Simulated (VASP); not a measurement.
Set up this calculation in VASP 6.6.1, as the native input.

- Task: single point
- Functional: PBE
- Potentials or basis: VASP PAW PBE potentials, release 64 (Co, Si)
- Cutoff: 520 eV
- k mesh: 16 × 16 × 16
- Occupations: gaussian, width 0.15 eV
- Spin: no spin polarisation
- Dipole correction: no
- Further INCAR settings: ALGO = Normal; EDIFF = 1e-06; NBANDS = 16

The structure of CoSi2 lies in POSCAR:

```
CoSi2
1.0
    0.0000000000      2.6799390597      2.6799390597
    2.6799390597      0.0000000000      2.6799390597
    2.6799390597      2.6799390597      0.0000000000
Co Si
1 2
Direct
    0.0000000000      0.0000000000      0.0000000000
    0.2580787789      0.2580787789      0.2580787789
    0.7419212211      0.7419212211      0.7419212211
```

This cell differs from its parent crystal: atoms displaced along a vibrational mode.

One way to write it, as run:

INCAR

```
  ALGO = Normal
  EDIFF = 1E-6
  ENCUT = 520
  GGA = PE
  ISIF = 2
  ISMEAR = 0
  LASPH = True
  LCHARG = True
  LELF = True
  LREAL = False
  LVHAR = True
  LWAVE = False
  NBANDS = 16
  NELM = 60
  PREC = Accurate
  SIGMA = 0.15
```

KPOINTS

```
k-points
0
Gamma
  16 16 16
```

Potentials or basis: VASP PAW PBE potentials, release 64 (Co, Si).

Launch:

```console
$ cat potpaw_PBE.64/Co/POTCAR potpaw_PBE.64/Si/POTCAR > POTCAR
$ mpirun -np 1 vasp_std > vasp.out
```

Results of the run:

| Property | Result |
| --- | --- |
| Pressure | 0.6 GPa |
| Largest force | 0.762 eV/Å |
| Band gap on the k mesh | zero (an odd number of electrons rules out a gap without spin polarisation) |

Caveat: the cell differs from its parent crystal (atoms displaced along a vibrational mode); the run has no spin polarisation.

Run time: 4.8 min on 1 thread of Intel(R) Xeon(R) Platinum 8375C CPU @ 2.90GHz (Ice Lake) (shared host), peak memory 0.35 GiB.
